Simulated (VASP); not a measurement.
Be7Hg: relaxation of cell and atoms with PBE

Be7Hg:

```
Be Hg
1.0
     0.00000    3.32015    3.32015
     3.32015    0.00000    3.32015
     3.32015    3.32015    0.00000
Be Hg
7 1
Direct
  0.50000 0.50000 0.50000
  0.50000 0.00000 0.00000
  0.50000 0.00000 0.50000
  0.00000 0.50000 0.50000
  0.00000 0.50000 0.00000
  0.50000 0.50000 0.00000
  0.00000 0.00000 0.50000
  0.00000 0.00000 0.00000
```

The cell was generated, and may not be a known phase.

```json
{
  "Program": "VASP 6.6.1",
  "Task": "relaxation of cell and atoms",
  "Functional": "PBE",
  "Potentials or basis": "VASP PAW PBE potentials, release 64 (Be, Hg)",
  "Cutoff": "600 eV",
  "k mesh": "4 × 4 × 4",
  "Occupations": "gaussian, width 0.1 eV",
  "Spin": "no spin polarisation",
  "Dipole correction": "no",
  "Further INCAR settings": "ALGO = Normal; EDIFF = 1e-07; IBRION = 2; EDIFFG = -0.04; NSW = 90; ISIF = 3"
}
```

```
Relaxed volume                        : 10.06 Å³/atom
Relaxed cell                          : a = 4.846 Å, b = 4.846 Å, c = 4.846 Å, α = 60.00°, β = 60.00°, γ = 60.00°
Space group after relaxing (to 0.1 Å) : Fm-3m (No. 225)
Energy gained by relaxing             : 35.3 meV/atom
Ionic steps                           : 3
Pressure after relaxing               : 0.0 GPa
Band gap on the k mesh                : zero (bands 13 and 14 overlap by 2.84 eV)
```

Step by step:
```
step  energy change (eV)  largest force (eV/Å)  pressure (GPa)  volume (Å³)
   1              0.0000                0.0000           13.47        73.20
   2             -0.2768                0.0000           -1.61        81.65
   3             -0.2828                0.0000            0.03        80.47
```

Final structure:
```xyz
8
Lattice="0.0000 3.4266 3.4266 3.4266 0.0000 3.4266 3.4266 3.4266 0.0000" Properties=species:S:1:pos:R:3 pbc="T T T"
Be    3.4266    3.4266    3.4266
Be    0.0000    1.7133    1.7133
Be    1.7133    3.4266    1.7133
Be    3.4266    1.7133    1.7133
Be    1.7133    0.0000    1.7133
Be    1.7133    1.7133    3.4266
Be    1.7133    1.7133    0.0000
Hg    0.0000    0.0000    0.0000
```

Levels at points of the mesh, in eV from the Fermi level:
```tsv
k point	band 11	band 12	band 13	band 14	band 15	band 16
(0.00, 0.00, 0.00)	-2.09	-2.09	-2.09	-1.54	0.70	0.70
(0.50, 0.00, 0.00)	-3.35	-2.81	-2.81	2.08	2.11	2.11
(0.50, 0.50, 0.00)	-4.23	1.30	1.30	1.55	1.55	3.08
```

It took 67 s on 1 thread of Intel Xeon 8481C (shared host), peak memory 0.24 GiB.

Caveat: the k points lie up to 0.40 Å⁻¹ apart in the final cell, too coarse for converged energies and pressures of a metal; spin-orbit coupling is left out, which moves the levels of the heavy elements.
